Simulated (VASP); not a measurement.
# C8O in VASP: single point with PBE+D3(BJ)

Aim: the single point of C8O with PBE+D3(BJ).

Everything below comes from runs of VASP 6.6.1. Logs are shortened: lines on timing, memory, paths and dates and some standing lists are left out, and cuts for length are marked.

### Step 1. The cell of the first run

The cell holds a slab with vacuum, 9 atoms: a = 2.465 Å, b = 2.465 Å, c = 46.328 Å, α = 90.00°, β = 90.00°, γ = 120.00°.

### Step 2. Single point, PBE+D3(BJ)

INCAR reads:

```
ALGO     = Normal         # electronic algorithm
AMIX     = 0.1          
AMIX_MAG = 0.4          
BMIX     = 1E-4         
BMIX_MAG = 1E-4         
DIPOL    = 0.5 0.5 0.515
EDIFF    = 1E-6           # SCF threshold, eV
ENCUT    = 640            # plane-wave cutoff, eV
GGA      = PE             # functional
GGA_COMPAT= False        
IDIPOL   = 3            
ISIF     = 2              # what is computed and relaxed
ISMEAR   = 0              # smearing method
IVDW     = 12             # dispersion correction
KPAR     = 4            
LASPH    = True           # aspherical terms in the spheres
LCHARG   = False          # write CHGCAR
LDIPOL   = True         
LREAL    = False          # projectors in reciprocal space
LWAVE    = False          # write WAVECAR
NBANDS   = 29             # bands
NELM     = 300            # most SCF steps
NELMDL   = -8           
PREC     = Accurate       # precision mode
SIGMA    = 0.1            # smearing width, eV
```

KPOINTS reads:

```
k-points
0
Gamma
  12 12 1
```

POSCAR reads:

```
C8O
1.0
    2.4652678656      0.0000000000      0.0000000000
   -1.2326339328      2.1349845987      0.0000000000
    0.0000000000      0.0000000000     46.3276891475
C O
8 1
Direct
    0.0000000000      0.0000000000      0.1834861472
    0.3333333333      0.6666666667      0.1834755878
    0.0000000000      0.0000000000      0.2569717592
    0.6666666667      0.3333333333      0.2569823185
    0.3333333333      0.6666666667      0.7015674737
    0.0000000000      0.0000000000      0.7016723673
    0.0000000000      0.0000000000      0.7677732617
    0.6666666667      0.3333333333      0.7755780621
    0.6666666667      0.3333333333      0.8054050172
```

Potentials or basis: VASP PAW PBE potentials, release 64 (C, O).

The run is started by

```console
cat potpaw_PBE.64/C/POTCAR potpaw_PBE.64/O/POTCAR > POTCAR
mpirun -np 4 vasp_std > vasp.out
```

OUTCAR:

```text
AMIX = 0.1
   AMIX_MAG = 0.4
   EDIFF = 1E-6
   ENCUT = 640
   GGA = PE
   ISIF = 2
   ISMEAR = 0
   IVDW = 12
   LASPH = True
   LREAL = False
   NELM = 300
   NELMDL = -8
   PREC = Accurate
 IVDW          = 12

 ion  position               nearest neighbor table
   1  0.000  0.000  0.183-   2 1.42   2 1.42   2 1.42
   2  0.333  0.667  0.183-   1 1.42   1 1.42   1 1.42
   3  0.000  0.000  0.257-   4 1.42   4 1.42   4 1.42
   4  0.667  0.333  0.257-   3 1.42   3 1.42   3 1.42
   5  0.333  0.667  0.702-   6 1.42   6 1.42   6 1.42
   6  0.000  0.000  0.702-   5 1.42   5 1.42   5 1.42
   7  0.000  0.000  0.768-   8 1.47   8 1.47   8 1.47
   8  0.667  0.333  0.776-   9 1.38   7 1.47   7 1.47   7 1.47
   9  0.667  0.333  0.805-   8 1.38

  LATTYP: Found a hexagonal cell.
 ALAT       =     2.4652678656
 C/A-ratio  =    18.7921522825

  Lattice vectors:

 A1 = (   2.4652678656,   0.0000000000,   0.0000000000)
 A2 = (  -1.2326339328,   2.1349845987,   0.0000000000)
 A3 = (   0.0000000000,   0.0000000000,  46.3276891475)

Analysis of symmetry for initial positions (statically):
=====================================================================
 Subroutine PRICEL returns:
 Original cell was already a primitive cell.

 Routine SETGRP: Setting up the symmetry group for a
 hexagonal supercell.

 Subroutine GETGRP returns: Found  6 space group operations
 (whereof  6 operations were pure point group operations)
 out of a pool of 24 trial point group operations.

The static configuration has the point symmetry C_3v.

Analysis of symmetry for dynamics (positions and initial velocities):
=====================================================================
 Subroutine PRICEL returns:
 Original cell was already a primitive cell.

 Routine SETGRP: Setting up the symmetry group for a
 hexagonal supercell.

 Subroutine GETGRP returns: Found  6 space group operations
 (whereof  6 operations were pure point group operations)
 out of a pool of 24 trial point group operations.

The dynamic configuration has the point symmetry C_3v.

 Subroutine INISYM returns: Found  6 space group operations
 (whereof  6 operations are pure point group operations),
 and found     1 'primitive' translations

----------------------------------------------------------------------------------------

                                     Primitive cell

  volume of cell :     243.8369

  direct lattice vectors                    reciprocal lattice vectors
     2.465267866  0.000000000  0.000000000     0.405635434  0.234193727  0.000000000
    -1.232633933  2.134984599  0.000000000     0.000000000  0.468387454  0.000000000
     0.000000000  0.000000000 46.327689148     0.000000000  0.000000000  0.021585363

  length of vectors
     2.465267866  2.465267866 46.327689148     0.468387454  0.468387454  0.021585363

  position of ions in fractional coordinates (direct lattice)
     0.000000000  0.000000000  0.183486147
     0.333333333  0.666666667  0.183475588
     0.000000000  0.000000000  0.256971759
     0.666666667  0.333333333  0.256982319
     0.333333333  0.666666667  0.701567474
     0.000000000  0.000000000  0.701672367
     0.000000000  0.000000000  0.767773262
     0.666666667  0.333333333  0.775578062
     0.666666667  0.333333333  0.805405017

  ion indices of the primitive-cell ions
   primitive index   ion index
                 1           1
                 2           2
                 3           3
                 4           4
                 5           5
                 6           6
                 7           7
                 8           8
                 9           9

----------------------------------------------------------------------------------------

 KPOINTS: k-points

Automatic generation of k-mesh.
 Grid dimensions read from file:
 generate k-points for:   12   12    1

 Generating k-lattice:

  Cartesian coordinates                     Fractional coordinates (reciprocal lattice)
     0.033802953  0.019516144  0.000000000     0.083333333  0.000000000  0.000000000
     0.000000000  0.039032288  0.000000000     0.000000000  0.083333333  0.000000000
     0.000000000  0.000000000  0.021585363     0.000000000  0.000000000  1.000000000

  Length of vectors
     0.039032288  0.039032288  0.021585363

  Shift w.r.t. Gamma in fractional coordinates (k-lattice)
     0.000000000  0.000000000  0.000000000

 Subroutine IBZKPT returns following result:
 ===========================================

 Found     19 irreducible k-points:

 Following reciprocal coordinates:
            Coordinates               Weight
  0.000000  0.000000  0.000000      1.000000
  0.083333  0.000000  0.000000      6.000000
  0.166667  0.000000  0.000000      6.000000
  0.250000  0.000000  0.000000      6.000000
  0.333333  0.000000  0.000000      6.000000
  0.416667  0.000000  0.000000      6.000000
[... 11 lines left out ...]
  0.333333  0.250000  0.000000     12.000000
  0.333333  0.333333  0.000000      2.000000
   k-points           NKPTS =     19   k-points in BZ     NKDIM =     19   number of bands    NBANDS=     29
   number of dos      NEDOS =    301   number of ions     NIONS =      9
   total plane-waves  NPLWV = 153600
   dimension x,y,z NGX =    20 NGY =   20 NGZ =  384
   dimension x,y,z NGXF=    40 NGYF=   40 NGZF=  768
   ions per type =               8   1
   NGX,Y,Z   is equivalent  to a cutoff of  13.49, 13.49, 13.78 a.u.
   NGXF,Y,Z  is equivalent  to a cutoff of  26.97, 26.97, 27.56 a.u.
 SYSTEM =  unknown system
   PREC   = accura    normal or accurate (medium, high low for compatibility)
   ISTART =      0    job   : 0-new  1-cont  2-samecut
   ICHARG =      2    charge: 1-file 2-atom 10-const
   ISPIN  =      1    spin polarized calculation?
   LNONCOLLINEAR =      F non collinear calculations
   LSORBIT =      F    spin-orbit coupling
   LASPH  =      T    aspherical Exc in radial PAW
   ENCUT  =  640.0 eV  47.04 Ry    6.86 a.u.   5.09  5.09 95.56*2*pi/ulx,y,z
   NELM   =    300;   NELMIN=  2; NELMDL= -8     # of ELM steps
   EDIFF  = 0.1E-05   stopping-criterion for ELM
   LREAL  =      F    real-space projection
   EDIFFG = 0.1E-04   stopping-criterion for IOM
   NSW    =      0    number of steps for IOM
   IBRION =     -1    ionic relax: 0-MD 1-quasi-New 2-CG
   NFREE  =      0    steps in history (QN), initial steepest desc. (CG)
   ISIF   =      2    stress and relaxation
   ISYM   =      2    0-nonsym 1-usesym 2-fastsym
   POTIM  = 0.5000    time-step for ionic-motion
   TEBEG  =    0.0;   TEEND  =   0.0 temperature during run
   PSTRESS=    0.0 pullay stress
   NELECT =      38.0000    total number of electrons
   NUPDOWN=      -1.0000    fix difference up-down
   EMIN   =  10.00;   EMAX   =-10.00  energy-range for DOS
   EFERMI =   0.00;   METHOD = LEGACY
   ISMEAR =     0;   SIGMA  =   0.10  broadening in eV -4-tet -1-fermi 0-gaus
   EFERMI_NEDOS =   21; number of points for ismear=-14 and -15
   IALGO  =     38    algorithm
   IMIX   =      4    mixing-type and parameters
     AMIX     =   0.10;   BMIX     =  0.00
     AMIX_MAG =   0.40;   BMIX_MAG =  0.00
  volume/ion in A,a.u.               =      27.09       182.83
  Fermi-wavevector in a.u.,A,eV,Ry     =   0.880987  1.664824 10.560001  0.776138
  Thomas-Fermi vector in A             =   2.001422
   LORBIT       =      0    0 simple, 1 ext, 2 COOP (PROOUT), +10 PAW based schemes
   GGA     = PE    functional components
   LHFCALC =     F    Hartree Fock is set to
   AEXX    =    0.0000 exact exchange contribution
   IVDW    =    12    specifies the selected vdW correction
   LEPSILON=     F    determine dielectric tensor
   LRPA    =     F    only Hartree local field effects (RPA)
 non-spin polarized calculation
 Gauss-broadening in eV      SIGMA  =   0.10
  energy-cutoff  :      640.00
  volume of cell :      243.84
 maximum number of plane-waves:      9035
   NGX = 11   NGY = 11   NGZ =191

 dipolmoment           0.000000      0.000000     -0.780820 electrons x Angstroem

 number of electron      38.0000001 magnetization

 dipolmoment           0.000000      0.000000      0.104880 electrons x Angstroem

 Free energy of the ion-electron system (eV)
  ---------------------------------------------------
  ext. energy  EPLUGINS =         0.00000000
  ---------------------------------------------------
  free energy    TOTEN  =       -76.18553171 eV

  energy without entropy =      -76.16453276  energy(sigma->0) =      -76.17503223

 E-fermi :  -2.0563     XC(G=0):  -3.6865

 val. band max:       -2.0625909019   @ k =   0.3333   0.3333   0.0000
 cond. band min:      -2.0338268234   @ k =   0.5000   0.0000   0.0000
 fundamental gap:      0.0287640784
 Fermi energy:        -2.0562853117

 k-point     1 :       0.0000    0.0000    0.0000
  band No.  band energies     occupation
      1     -25.0516      2.00000
      2     -21.8949      2.00000
      3     -21.6451      2.00000
      4     -21.5110      2.00000
      5     -19.3237      2.00000
      6     -10.4283      2.00000
[... 21 lines left out ...]
     28       4.3257      0.00000
     29       4.8670      0.00000

 k-point     2 :       0.0833    0.0000    0.0000
  band No.  band energies     occupation
      1     -24.9148      2.00000
      2     -21.7307      2.00000
      3     -21.4803      2.00000
      4     -21.3476      2.00000
      5     -19.2069      2.00000
      6     -10.2590      2.00000
[... 21 lines left out ...]
     28       4.5417      0.00000
     29       5.0791      0.00000

 k-point     3 :       0.1667    0.0000    0.0000
  band No.  band energies     occupation
      1     -24.5163      2.00000
      2     -21.2401      2.00000
      3     -20.9875      2.00000
      4     -20.8589      2.00000
      5     -18.8668      2.00000
      6      -9.7774      2.00000
[... 21 lines left out ...]
     28       5.1537      0.00000
     29       5.4419      0.00000

 k-point     4 :       0.2500    0.0000    0.0000
  band No.  band energies     occupation
      1     -23.8982      2.00000
      2     -20.4291      2.00000
      3     -20.1730      2.00000
      4     -20.0511      2.00000
      5     -18.3348      2.00000
      6     -10.2783      2.00000
[... 437 lines left out ...]
     28       8.3785      0.00000
     29       8.6596      0.00000

 k-point    18 :       0.3333    0.2500    0.0000
  band No.  band energies     occupation
      1     -21.9322      2.00000
      2     -16.1938      2.00000
      3     -15.9099      2.00000
      4     -15.8299      2.00000
      5     -15.8256      2.00000
      6     -14.3241      2.00000
[... 21 lines left out ...]
     28       8.9185      0.00000
     29       9.2586      0.00000

 k-point    19 :       0.3333    0.3333    0.0000
  band No.  band energies     occupation
      1     -21.8041      2.00000
      2     -15.3671      2.00000
      3     -14.9643      2.00000
      4     -14.9569      2.00000
      5     -14.6948      2.00000
      6     -14.6520      2.00000
[... 21 lines left out ...]
     28       8.8307      0.00000
     29      10.5284      0.00000

------------------------ aborting loop because EDIFF is reached ----------------------------------------

 vacuum level on the upper side and lower side of the slab       (xc-potential included)         1.748        -1.824

 Edisp (eV)   -1.07053

 E8    (eV) :    -0.3165

  FORCE on cell =-STRESS in cart. coord.  units (eV):
  Direction    XX          YY          ZZ          XY          YZ          ZX
  --------------------------------------------------------------------------------------
  -------------------------------------------------------------------------------------
  Total       4.28401     4.28401     0.05170     0.00000    -0.00000     0.00000
  in kB      28.14890    28.14890     0.33969     0.00000    -0.00000     0.00000
  external pressure =       18.88 kB  Pullay stress =        0.00 kB

 VOLUME and BASIS-vectors are now :
 -----------------------------------------------------------------------------
  energy-cutoff  :      640.00
  volume of cell :      243.84
      direct lattice vectors                 reciprocal lattice vectors
     2.465267866  0.000000000  0.000000000     0.405635434  0.234193727  0.000000000
    -1.232633933  2.134984599  0.000000000     0.000000000  0.468387454  0.000000000
     0.000000000  0.000000000 46.327689148     0.000000000  0.000000000  0.021585363

 POSITION                                       TOTAL-FORCE (eV/Angst)
 -----------------------------------------------------------------------------------
      0.00000      0.00000      8.50049         0.000000     -0.000000      0.006188
     -0.00000      1.42332      8.50000         0.000000      0.000000     -0.001016
      0.00000      0.00000     11.90491        -0.000000      0.000000     -0.007209
      1.23263      0.71166     11.90540        -0.000000      0.000000      0.000053
     -0.00000      1.42332     32.50200         0.000000     -0.000000     -0.000110
      0.00000      0.00000     32.50686         0.000000     -0.000000     -0.001524
      0.00000      0.00000     35.56916         0.000000      0.000000     -0.001398
      1.23263      0.71166     35.93074         0.000000      0.000000     -0.243845
      1.23263      0.71166     37.31255        -0.000000      0.000000      0.248861
 -----------------------------------------------------------------------------------
    total drift:                                0.000001     -0.000001      0.003019

  FREE ENERGIE OF THE ION-ELECTRON SYSTEM (eV)
  ---------------------------------------------------
  free  energy   TOTEN  =       -77.2560579512 eV

  energy  without entropy=      -77.2350589985  energy(sigma->0) =      -77.24555847

 vacuum level on the upper side and lower side of the slab         5.766         2.180
```

It took 3.1 min on 4 MPI ranks of Intel Xeon 6975P-C (Granite Rapids), shared host; peak memory 0.47 GiB.

What came out:

- Free energy: -77.2561 eV
- Largest force: 0.249 eV/Å
- Band gap on the k mesh: zero (bands 19 and 20 overlap by 0.58 eV)
- Dispersion energy per atom: -0.119 eV

Forces in eV/Å, atoms in the order of the input:
```
C    0.000  0.000  0.006
C    0.000  0.000 -0.001
C    0.000  0.000 -0.007
C    0.000  0.000  0.000
C    0.000  0.000  0.000
C    0.000  0.000 -0.002
C    0.000  0.000 -0.001
C    0.000  0.000 -0.244
O    0.000  0.000  0.249
```

The gap in the log of VASP goes by the Fermi energy; the results here count the filled bands.